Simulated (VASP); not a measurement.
# Al15ClO23 (a cell with a defect) in VASP: notebook, part 2 of 2

VASP 6.6.1. Earlier steps stand in the parts before.

**3. Single point, PBE, collinear spin**

File INCAR:

```
PREC = Accurate ; ENCUT = 520
EDIFF = 1E-6 ; ISMEAR = -1
SIGMA = 0.01 ; LREAL = Auto
LASPH = True ; NELM = 200
ALGO = Normal ; ISIF = 2
LWAVE = False ; LCHARG = True
ISPIN = 2 ; MAGMOM = 0 0 0 0 0 0 0 0 0 0 0 0 0 0 0 0 0.01 0.09 0 0.02 0 0.01 0.01 0.06 0.03 0.15 0.12 0.2 0 0.01 0.01 0.01 0.02 0.04 0 0.01 0.04 0 0.1
LORBIT = 11 ; NUPDOWN = 1.0
GGA = PE ; LELF = True
LVHAR = True ; NBANDS = 124
NELECT = 191.0 ; GGA_COMPAT = False
```

File KPOINTS:

```
regular mesh
0
Gamma
  1 1 1
```

File POSCAR:

```
Al15ClO23
1.0
    2.4039417622      1.3879164235      4.3742070937
   -4.8078835245      2.7758328471      8.7484141875
    0.0000000000     -5.5516656942      8.7484141875
Al O Cl
15 23 1
Direct
    0.6963272037      0.3354077824      0.3216505239
    0.1446347162      0.0746499196      0.0780027627
    0.3642488771      0.1696381960      0.1741416719
    0.6454352867      0.3235544873      0.8247226225
    0.8512123994      0.4261103935      0.9271257110
    0.1237554313      0.0659820094      0.5789739204
    0.3469923225      0.1656651829      0.6902532807
    0.6482775777      0.8196236626      0.3291446945
    0.8501860501      0.9258066020      0.4282244860
    0.1490730806      0.5660596892      0.0854052723
    0.3498767452      0.6795659670      0.1746438287
    0.6510700991      0.8196184424      0.8246616600
    0.8510002741      0.9196399337      0.9322747485
    0.1787687001      0.5657290383      0.5682696195
    0.3580597889      0.6688154680      0.6807281078
    0.4415611602      0.0247223660      0.3780245064
    0.9444329714      0.1250556292      0.2791952580
    0.0877877806      0.3685550598      0.2019798145
    0.7556082371      0.2180929705      0.0273031685
    0.5688471338      0.4736724690      0.1222946586
    0.4445922765      0.0215807953      0.8815158951
    0.9400027512      0.1206692473      0.7816819667
    0.0558202910      0.3708957238      0.7253320007
    0.7341761118      0.2011464143      0.5360794122
    0.2543612349      0.2723844794      0.9700247310
    0.5202624290      0.4745301112      0.6446962536
    0.4331418789      0.5344210009      0.3686669834
    0.9521456715      0.6456831991      0.2571193870
    0.0568948374      0.8786519516      0.2232775829
    0.7529976786      0.7206872421      0.0299780457
    0.2483952577      0.7779537072      0.4743113139
    0.5584102585      0.9708204431      0.1271310368
    0.4446278385      0.5269910012      0.8803366544
    0.9351100171      0.6245005150      0.7817917523
    0.0519199452      0.8681913334      0.7261758394
    0.7558989572      0.7178447460      0.5291787225
    0.2539293998      0.7806169162      0.9677756296
    0.5402986837      0.9687982150      0.6288475565
    0.1793747734      0.3192438896      0.4530861294
```

Potentials or basis: VASP PAW PBE potentials, release 64 (Al, O, Cl).

Started as:

```sh
cat potpaw_PBE.64/Al/POTCAR potpaw_PBE.64/O/POTCAR potpaw_PBE.64/Cl/POTCAR > POTCAR
mpirun -np 1 vasp_gam > vasp.out
```

Wall time 12 min (1 thread of Intel Xeon (Emerald Rapids), shared host); peak memory 0.74 GiB.

It converged, with:

- Free energy: -271.8202 eV
- Largest force: 0.938 eV/Å
- Net moment: 1.00 μB per cell
- Site moments: Al -0.00, +0.00 (each value once); O +0.00, +0.01, +0.08, +0.02, +0.06, +0.14, +0.11, +0.18, +0.03 (each value once); Cl +0.10 μB
- Valence electrons inside the program's atomic spheres: Al 0.72, 0.73, 0.71, 0.69, 0.70 (each value once); O 5.18, 5.16, 5.22, 5.20, 5.17, 5.14, 5.19 (each value once); Cl 5.25

Forces in eV/Å, atoms in the order of the input:
```
Al  -0.091 -0.021 -0.057
Al  -0.015  0.041 -0.090
Al   0.125  0.089 -0.001
Al   0.005 -0.034 -0.053
Al   0.023  0.031  0.032
Al   0.148 -0.034  0.011
Al   0.045 -0.120 -0.006
Al   0.250 -0.096 -0.108
Al   0.132 -0.129  0.006
Al  -0.302  0.021  0.195
Al  -0.172  0.044 -0.062
Al  -0.057 -0.133 -0.128
Al   0.186 -0.086  0.081
Al  -0.068  0.057 -0.017
Al  -0.013  0.133  0.000
O    0.149 -0.361  0.034
O   -0.274  0.363  0.099
O    0.400 -0.375 -0.075
O    0.342 -0.671  0.020
O   -0.105  0.342  0.035
O    0.185 -0.351  0.060
O   -0.264  0.385  0.052
O    0.352 -0.302 -0.159
O    0.447 -0.630 -0.047
O   -0.365  0.661  0.012
O   -0.376  0.331 -0.024
O    0.003 -0.311 -0.058
O   -0.101  0.018  0.101
O    0.144 -0.374  0.094
O    0.360 -0.653 -0.043
O   -0.441  0.670  0.028
O   -0.322  0.442 -0.017
O    0.313 -0.430  0.017
O   -0.204  0.381  0.092
O    0.200 -0.336 -0.041
O    0.351 -0.641  0.005
O   -0.313  0.884 -0.022
O   -0.181  0.408 -0.048
Cl  -0.493  0.788  0.082
```

Caveat: the k points lie up to 1.22 Å⁻¹ apart, too coarse for converged energies, forces and pressures; the cell carries a net charge on a neutralising background, which shifts energy and pressure; the cell is charged against a uniform background, so pressure and absolute levels hang on convention; the total moment is fixed, so each spin has its own Fermi level and the state may be an excited one.

**4. Single point, PBE**

File INCAR:

```
SYSTEM = Al15ClO23
ALGO = Normal
EDIFF = 1E-6
ENCUT = 520
GGA = PE
GGA_COMPAT = .False.
ISIF = 2
ISMEAR = 0
LASPH = .True.
LCHARG = .True.
LELF = .True.
LREAL = Auto
LVHAR = .True.
LWAVE = .False.
NBANDS = 120
NELM = 120
PREC = Accurate
SIGMA = 0.01
```

File KPOINTS:

```
Automatic mesh
0
Gamma
  1 1 1
  0.25 0.25 0.25
```

File POSCAR:

```
Al15ClO23
1.0
    2.4039417622      1.3879164235      4.3742070937
   -4.8078835245      2.7758328471      8.7484141875
    0.0000000000     -5.5516656942      8.7484141875
Al O Cl
15 23 1
Direct
    0.6971100489      0.3358062011      0.3190197532
    0.1496529923      0.0745715574      0.0780338044
    0.3743883646      0.1676019317      0.1739062020
    0.6504578331      0.3245782575      0.8242221820
    0.8560003218      0.4259337162      0.9268620258
    0.1268906240      0.0662259669      0.5777504964
    0.3497670593      0.1633770365      0.6939992279
    0.6518985211      0.8202239959      0.3285470268
    0.8546655604      0.9265134313      0.4275526613
    0.1560962762      0.5706511845      0.0806920692
    0.3550032791      0.6817951719      0.1737345443
    0.6573728531      0.8195788933      0.8234839850
    0.8546231236      0.9209011932      0.9308792912
    0.1785315032      0.5675036247      0.5673427568
    0.3627842991      0.6708678311      0.6788227086
    0.4452337468      0.0261590032      0.3775895428
    0.9475237196      0.1275263874      0.2783126441
    0.0967505554      0.3681852015      0.2046375654
    0.7624401102      0.2188497008      0.0257708154
    0.5761666393      0.4746624383      0.1212739468
    0.4497675527      0.0215733381      0.8821020042
    0.9447135144      0.1238360625      0.7772087113
    0.0606726513      0.3703897969      0.7220477405
    0.7323301407      0.2026091063      0.5338979431
    0.2572470813      0.2750196226      0.9704332029
    0.5209670937      0.4747907017      0.6448085327
    0.4355459603      0.5330258915      0.3687302818
    0.9576203161      0.6468250015      0.2548269466
    0.0609221344      0.8792886059      0.2231412733
    0.7590080943      0.7206458947      0.0290571481
    0.2526553156      0.7781186263      0.4735269416
    0.5633752642      0.9720342851      0.1259181132
    0.4509633355      0.5269118637      0.8790908104
    0.9409434051      0.6234220579      0.7806818293
    0.0551329112      0.8690129403      0.7252808627
    0.7597382440      0.7183093046      0.5282351437
    0.2582939660      0.7810586208      0.9666119353
    0.5422587244      0.9713338156      0.6277194108
    0.1624687738      0.3305803885      0.4441915431
```

Started as:

```sh
cat potpaw_PBE.64/Al/POTCAR potpaw_PBE.64/O/POTCAR potpaw_PBE.64/Cl/POTCAR > POTCAR
mpirun -np 1 vasp_std > vasp.out
```

It took 5.6 min on 1 thread of Intel Xeon 8481C, shared host; peak memory 0.56 GiB.

Results (log left out):

| Quantity | Value |
| --- | --- |
| Free energy | -279.8961 eV |
| Pressure | 4.8 GPa |
| Largest force | 0.026 eV/Å |

Forces in eV/Å, atoms in the order of the input:
```
Al  -0.013 -0.018 -0.014
Al  -0.001  0.006 -0.011
Al   0.010  0.001  0.010
Al   0.013 -0.004 -0.013
Al   0.000 -0.002  0.011
Al  -0.006  0.015  0.005
Al  -0.007  0.003  0.002
Al   0.000  0.005 -0.011
Al  -0.007  0.003  0.008
Al  -0.008 -0.003 -0.008
Al   0.008  0.010  0.013
Al  -0.001 -0.007 -0.004
Al  -0.007 -0.003  0.007
Al   0.009 -0.005 -0.004
Al  -0.011  0.001  0.016
O   -0.002 -0.001  0.002
O   -0.006 -0.006  0.005
O   -0.008  0.010  0.000
O    0.001  0.000 -0.002
O    0.003 -0.003  0.003
O   -0.003  0.000  0.003
O    0.002  0.000  0.000
O    0.002  0.008 -0.002
O    0.008  0.009 -0.003
O   -0.004 -0.001  0.003
O    0.002  0.004 -0.009
O    0.002 -0.009 -0.004
O    0.000 -0.008 -0.004
O    0.005  0.001 -0.005
O    0.004 -0.006 -0.002
O   -0.001  0.001  0.003
O    0.001 -0.003  0.000
O   -0.005  0.000 -0.001
O    0.000  0.005 -0.002
O    0.003  0.004 -0.004
O    0.003 -0.003  0.006
O    0.001  0.000  0.006
O    0.005 -0.002 -0.001
Cl   0.012 -0.003  0.001
```

Stress tensor (GPa, compression positive):
```
 2.57 -0.63 -0.68
-0.63  6.76  1.29
-0.68  1.29  5.15
```

Levels at points of the mesh, in eV from the Fermi level:
```csv
k point,band 92,band 93,band 94,band 95,band 96,band 97,band 98,band 99
"(0.25, 0.25, 0.25)",-0.54,-0.36,-0.17,-0.07,0.07,6.48,8.05,8.20
```

Caveat: the k points lie up to 1.22 Å⁻¹ apart, too coarse for converged energies, forces and pressures.
